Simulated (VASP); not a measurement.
# TiO2 (I4_1/amd) in VASP: notebook, part 3 of 3

VASP 6.6.1. The steps go on from the part before.

## 5. Single point, PBE

This run uses another cell than the first one, of 11.67 Å³/atom.

INCAR

```
PREC = Accurate
ENCUT = 600
EDIFF = 1E-6
ISMEAR = 0
SIGMA = 0.02
LREAL = F
LASPH = T
NELM = 120
ALGO = Normal
ISIF = 2
LWAVE = F
LCHARG = F
GGA = PE
NBANDS = 33
GGA_COMPAT = F
```

KPOINTS

```
Automatic mesh
0
Gamma
  10 10 10
```

POSCAR

```
TiO2
1.0
   -1.8996313936      1.8996313936      4.8490048110
    1.8996313936     -1.8996313936      4.8490048110
    1.8996313936      1.8996313936     -4.8490048110
Ti O
2 4
Direct
    0.0000000000      0.0000000000      0.0000000000
    0.7500000000      0.2500000000      0.5000000000
    0.2064983174      0.2064983174      0.0000000000
    0.9564983174      0.4564983174      0.5000000000
    0.5435016826      0.0435016826      0.5000000000
    0.7935016826      0.7935016826      0.0000000000
```

Potentials or basis: VASP PAW PBE potentials, release 64 (Ti_sv, O).

The run is started by

```sh
$ cat potpaw_PBE.64/Ti_sv/POTCAR potpaw_PBE.64/O/POTCAR > POTCAR
$ mpirun -np 1 vasp_std > vasp.out
```

OUTCAR:

```text
PREC = Accurate
   ENCUT = 600
   EDIFF = 1E-6
   ISMEAR = 0
   LREAL = F
   LASPH = T
   NELM = 120
   ISIF = 2
   GGA = PE

 ion  position               nearest neighbor table
   1  0.000  0.000  0.000-   5 1.95   4 1.95   5 1.95   4 1.95   3 2.00   6 2.00
   2  0.750  0.250  0.500-   6 1.95   3 1.95   6 1.95   3 1.95   4 2.00   5 2.00
   3  0.206  0.206  0.000-   2 1.95   2 1.95   1 2.00
   4  0.956  0.456  0.500-   1 1.95   1 1.95   2 2.00
   5  0.544  0.044  0.500-   1 1.95   1 1.95   2 2.00
   6  0.794  0.794  0.000-   2 1.95   2 1.95   1 2.00

  LATTYP: Found a body centered tetragonal cell.
 ALAT       =     3.7992627872
 C/A-ratio  =     2.5526030088

  Lattice vectors:

 A1 = (  -1.8996313936,   1.8996313936,   4.8490048110)
 A2 = (   1.8996313936,  -1.8996313936,   4.8490048110)
 A3 = (   1.8996313936,   1.8996313936,  -4.8490048110)

Analysis of symmetry for initial positions (statically):
=====================================================================
 Subroutine PRICEL returns:
 Original cell was already a primitive cell.

 Routine SETGRP: Setting up the symmetry group for a
 body centered tetragonal supercell.

 Subroutine GETGRP returns: Found 16 space group operations
 (whereof  8 operations were pure point group operations)
 out of a pool of 16 trial point group operations.

The static configuration has the point symmetry D_2d.
 The point group associated with its full space group is D_4h.

Analysis of symmetry for dynamics (positions and initial velocities):
=====================================================================
 Subroutine PRICEL returns:
 Original cell was already a primitive cell.

 Routine SETGRP: Setting up the symmetry group for a
 body centered tetragonal supercell.

 Subroutine GETGRP returns: Found 16 space group operations
 (whereof  8 operations were pure point group operations)
 out of a pool of 16 trial point group operations.

The dynamic configuration has the point symmetry D_2d.
 The point group associated with its full space group is D_4h.

 Subroutine INISYM returns: Found 16 space group operations
 (whereof  8 operations are pure point group operations),
 and found     1 'primitive' translations

----------------------------------------------------------------------------------------

                                     Primitive cell

  volume of cell :      69.9925

  direct lattice vectors                    reciprocal lattice vectors
    -1.899631394  1.899631394  4.849004811     0.000000000  0.263208958  0.103113942
     1.899631394 -1.899631394  4.849004811     0.263208958  0.000000000  0.103113942
     1.899631394  1.899631394 -4.849004811     0.263208958  0.263208958  0.000000000

  length of vectors
     5.543468817  5.543468817  5.543468817     0.282686117  0.282686117  0.372233678

  position of ions in fractional coordinates (direct lattice)
     0.000000000  0.000000000  0.000000000
     0.750000000  0.250000000  0.500000000
     0.206498317  0.206498317  0.000000000
     0.956498317  0.456498317  0.500000000
     0.543501683  0.043501683  0.500000000
     0.793501683  0.793501683  0.000000000

  ion indices of the primitive-cell ions
   primitive index   ion index
                 1           1
[... 34 lines left out ...]
  0.000000  0.000000  0.000000      1.000000
  0.100000  0.000000 -0.000000      8.000000
  0.200000  0.000000 -0.000000      8.000000
  0.300000  0.000000 -0.000000      8.000000
  0.400000  0.000000 -0.000000      8.000000
  0.500000  0.000000 -0.000000      4.000000
[... 16 lines left out ...]
  0.300000  0.300000 -0.000000      8.000000
  0.400000  0.300000  0.000000     16.000000
 [... further k-points ...]
   k-points           NKPTS =    102   k-points in BZ     NKDIM =    102   number of bands    NBANDS=     33
   number of dos      NEDOS =    301   number of ions     NIONS =      6
   total plane-waves  NPLWV = 110592
   dimension x,y,z NGX =    48 NGY =   48 NGZ =   48
   dimension x,y,z NGXF=    96 NGYF=   96 NGZF=   96
   ions per type =               2   4
   NGX,Y,Z   is equivalent  to a cutoff of  14.39, 14.39, 14.39 a.u.
   NGXF,Y,Z  is equivalent  to a cutoff of  28.79, 28.79, 28.79 a.u.
 SYSTEM =  unknown system
   PREC   = accura    normal or accurate (medium, high low for compatibility)
   ISTART =      0    job   : 0-new  1-cont  2-samecut
   ICHARG =      2    charge: 1-file 2-atom 10-const
   ISPIN  =      1    spin polarized calculation?
   LNONCOLLINEAR =      F non collinear calculations
   LSORBIT =      F    spin-orbit coupling
   LASPH  =      T    aspherical Exc in radial PAW
   ENCUT  =  600.0 eV  44.10 Ry    6.64 a.u.  11.07 11.07 11.07*2*pi/ulx,y,z
   NELM   =    120;   NELMIN=  2; NELMDL= -5     # of ELM steps
   EDIFF  = 0.1E-05   stopping-criterion for ELM
   LREAL  =      F    real-space projection
   EDIFFG = 0.1E-04   stopping-criterion for IOM
   NSW    =      0    number of steps for IOM
   IBRION =     -1    ionic relax: 0-MD 1-quasi-New 2-CG
   NFREE  =      0    steps in history (QN), initial steepest desc. (CG)
   ISIF   =      2    stress and relaxation
   ISYM   =      2    0-nonsym 1-usesym 2-fastsym
   POTIM  = 0.5000    time-step for ionic-motion
   TEBEG  =    0.0;   TEEND  =   0.0 temperature during run
   PSTRESS=    0.0 pullay stress
   NELECT =      48.0000    total number of electrons
   NUPDOWN=      -1.0000    fix difference up-down
   EMIN   =  10.00;   EMAX   =-10.00  energy-range for DOS
   EFERMI =   0.00;   METHOD = LEGACY
   ISMEAR =     0;   SIGMA  =   0.02  broadening in eV -4-tet -1-fermi 0-gaus
   EFERMI_NEDOS =   21; number of points for ismear=-14 and -15
   IALGO  =     38    algorithm
   IMIX   =      4    mixing-type and parameters
     AMIX     =   0.40;   BMIX     =  1.00
     AMIX_MAG =   1.60;   BMIX_MAG =  1.00
  volume/ion in A,a.u.               =      11.67        78.72
  Fermi-wavevector in a.u.,A,eV,Ry     =   1.443682  2.728163 28.357496  2.084217
  Thomas-Fermi vector in A             =   2.562062
   LORBIT       =      0    0 simple, 1 ext, 2 COOP (PROOUT), +10 PAW based schemes
   GGA     = PE    functional components
   LHFCALC =     F    Hartree Fock is set to
   AEXX    =    0.0000 exact exchange contribution
   IVDW    =     0    specifies the selected vdW correction
   LEPSILON=     F    determine dielectric tensor
   LRPA    =     F    only Hartree local field effects (RPA)
 non-spin polarized calculation
 Gauss-broadening in eV      SIGMA  =   0.02
  energy-cutoff  :      600.00
  volume of cell :       69.99
 maximum number of plane-waves:      2363
 NGX is ok and might be reduce to    48

 number of electron      47.9999998 magnetization

 Free energy of the ion-electron system (eV)
  ---------------------------------------------------
  ext. energy  EPLUGINS =         0.00000000
  ---------------------------------------------------
  free energy    TOTEN  =       -53.87334999 eV

  energy without entropy =      -53.87334999  energy(sigma->0) =      -53.87334999

 E-fermi :   3.3668     XC(G=0): -10.5921

 val. band max:        3.1401071015   @ k =  -0.4000   0.4000   0.0000
 cond. band min:       5.2520353760   @ k =   0.0000   0.0000   0.0000
 fundamental gap:      2.1119282745
 Fermi energy:         3.3667735530

 k-point     1 :       0.0000    0.0000    0.0000
  band No.  band energies     occupation
      1     -53.3167      2.00000
      2     -53.2656      2.00000
      3     -29.7456      2.00000
      4     -29.5271      2.00000
      5     -29.5271      2.00000
      6     -29.4657      2.00000
[... 853 lines left out ...]
     32       9.4167      0.00000
     33      10.2955      0.00000

 [... further k-points ...]

------------------------ aborting loop because EDIFF is reached ----------------------------------------

  FORCE on cell =-STRESS in cart. coord.  units (eV):
  Direction    XX          YY          ZZ          XY          YZ          ZX
  --------------------------------------------------------------------------------------
  -------------------------------------------------------------------------------------
  Total        0.1784533      0.1784533      0.2129100      0.0000000      0.0000000      0.0000000
  in kB        4.0849230      4.0849230      4.8736620      0.0000000      0.0000000      0.0000000
  external PRESSURE =       4.3478360 kB  Pullay stress =       0.0000000 kB

 VOLUME and BASIS-vectors are now :
 -----------------------------------------------------------------------------
  energy-cutoff  :      600.00
  volume of cell :       69.99
      direct lattice vectors                 reciprocal lattice vectors
    -1.899631394  1.899631394  4.849004811     0.000000000  0.263208958  0.103113942
     1.899631394 -1.899631394  4.849004811     0.263208958  0.000000000  0.103113942
     1.899631394  1.899631394 -4.849004811     0.263208958  0.263208958  0.000000000

 POSITION                                       TOTAL-FORCE (eV/Angst)
 -----------------------------------------------------------------------------------
      0.00000      0.00000      0.00000         0.000000      0.000000     -0.000000
      0.00000      1.89963      2.42450         0.000000      0.000000     -0.000000
      0.00000      0.00000      2.00262        -0.000000      0.000000      0.015819
      0.00000      1.89963      4.42713         0.000000     -0.000000      0.015819
      0.00000      1.89963      0.42188         0.000000     -0.000000     -0.015819
      0.00000      0.00000      7.69539        -0.000000      0.000000     -0.015819
 -----------------------------------------------------------------------------------
    total drift:                                0.000000     -0.000000      0.000000

  FREE ENERGIE OF THE ION-ELECTRON SYSTEM (eV)
  ---------------------------------------------------
  free  energy   TOTEN  =       -53.8733499911 eV

  energy  without entropy=      -53.8733499911  energy(sigma->0) =      -53.87334999
```

Run time: 12 min. Hardware: 1 thread of Oxide Virtual Turin-like, shared host; peak memory 0.43 GiB.

What came out:

| Property | Result |
| --- | --- |
| Free energy | -53.8733 eV |
| Pressure | 0.4 GPa |
| Largest force | 0.016 eV/Å |
| Band gap on the k mesh | 2.11 eV (least direct gap 2.41 eV) |

Forces on the atoms (eV/Å):
```
Ti   0.000  0.000  0.000
Ti   0.000  0.000  0.000
O    0.000  0.000  0.016
O    0.000  0.000  0.016
O    0.000  0.000 -0.016
O    0.000  0.000 -0.016
```

Stress tensor (GPa, compression positive):
```
0.41 0.00 0.00
0.00 0.41 0.00
0.00 0.00 0.49
```

A k mesh can miss the band edges. A hybrid or GW would open this gap; PBE tends to underestimate it.

## 6. Overview

| cell | gap on the mesh (eV) | pressure (GPa) | largest force (eV/Å) |
| --- | --- | --- | --- |
| a = 5.238 Å, angles 138.0, 138.0, 60.9°, 6 atoms, atomic positions A | 1.96 | 18.5 | 0.03 |
| a = 5.346 Å, angles 138.7, 138.7, 59.8°, 6 atoms, atomic positions B | 2.05 | 12.0 | 0.02 |
| a = 5.449 Å, angles 139.4, 139.4, 58.8°, 6 atoms, atomic positions C | 2.09 | 6.0 | 0.02 |
| a = 5.543 Å, angles 139.9, 139.9, 58.0°, 6 atoms, atomic positions D | 2.11 | 0.4 | 0.02 |

Alike in all rows: task single point; level PBE; potentials or basis VASP PAW PBE potentials, release 64 (Ti_sv, O); no spin polarisation; k mesh 10 × 10 × 10; cutoff (eV) 600; smearing gaussian 0.02 eV.

Caveats: the cell stands under pressure (at least some runs).

Total energies depend on the potentials used, so only differences within one code and one set of settings carry meaning.
